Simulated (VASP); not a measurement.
Here is a VASP 6.6.1 calculation.

INCAR

```
SYSTEM = Al4BSbP2
ALGO     = Normal         ! electronic algorithm
EDIFF    = 1E-6           ! SCF threshold, eV
ENCUT    = 500            ! plane-wave cutoff, eV
GGA      = PE             ! functional
GGA_COMPAT= .False.      
ISIF     = 2              ! what is computed and relaxed
ISMEAR   = 0              ! smearing method
LASPH    = .True.         ! aspherical terms in the spheres
LCHARG   = .True.         ! write CHGCAR
LELF     = .True.         ! ELF
LREAL    = .False.        ! projectors in reciprocal space
LVHAR    = .True.       
LWAVE    = .False.        ! write WAVECAR
NBANDS   = 25             ! bands
NELM     = 120            ! most SCF steps
PREC     = Accurate       ! precision mode
SIGMA    = 0.2            ! smearing width, eV
```

The input KPOINTS:

```
k-points
0
Gamma
  4 4 4
  0 0 0
```

File POSCAR:

```
Al4BSbP2
1.0
   -2.6796905425      2.6796905425      5.8473892155
    2.6796905425     -2.6796905425      5.8473892155
    2.6796905425      2.6796905425     -5.8473892155
Al B Sb P
4 1 1 2
Direct
    0.0714699985      0.0714699985      0.4023107882
    0.6691592104      0.6691592104      0.5976892118
    0.3308407896      0.9285300015      0.0000000000
    0.9285300015      0.3308407896      0.0000000000
    0.0000000000      0.0000000000      0.0000000000
    0.5000000000      0.5000000000      0.0000000000
    0.2500000000      0.7500000000      0.5000000000
    0.7500000000      0.2500000000      0.5000000000
```

Potentials or basis: VASP PAW PBE potentials, release 64 (Al, B, Sb, P).

Command:

```bash
$ cat potpaw_PBE.64/Al/POTCAR potpaw_PBE.64/B/POTCAR potpaw_PBE.64/Sb/POTCAR potpaw_PBE.64/P/POTCAR > POTCAR
$ mpirun -np 1 vasp_std > vasp.out
```

Question: What does it give for the band gap on the k mesh?

Answer: Zero (bands 15 and 16 overlap by 1.38 eV).

Question: Predict the pressure.

Answer: -0.3 GPa.

Question: What does it give for the largest force?

Answer: 0.062 eV/Å.

Forces in eV/Å, atoms in the order of the input:
```
Al   0.043  0.043  0.010
Al  -0.043 -0.043  0.010
Al  -0.043  0.043 -0.010
Al   0.043 -0.043 -0.010
B    0.000  0.000  0.000
Sb   0.000  0.000  0.000
P    0.000  0.000  0.000
P    0.000  0.000  0.000
```

Caveat: spin-orbit coupling is left out, which moves the levels of the heavy elements.

The PBE single point behind this (8 atoms in its input) took 2.1 min of wall time on one MPI rank of Intel Xeon 8481C. The host was shared with other jobs.
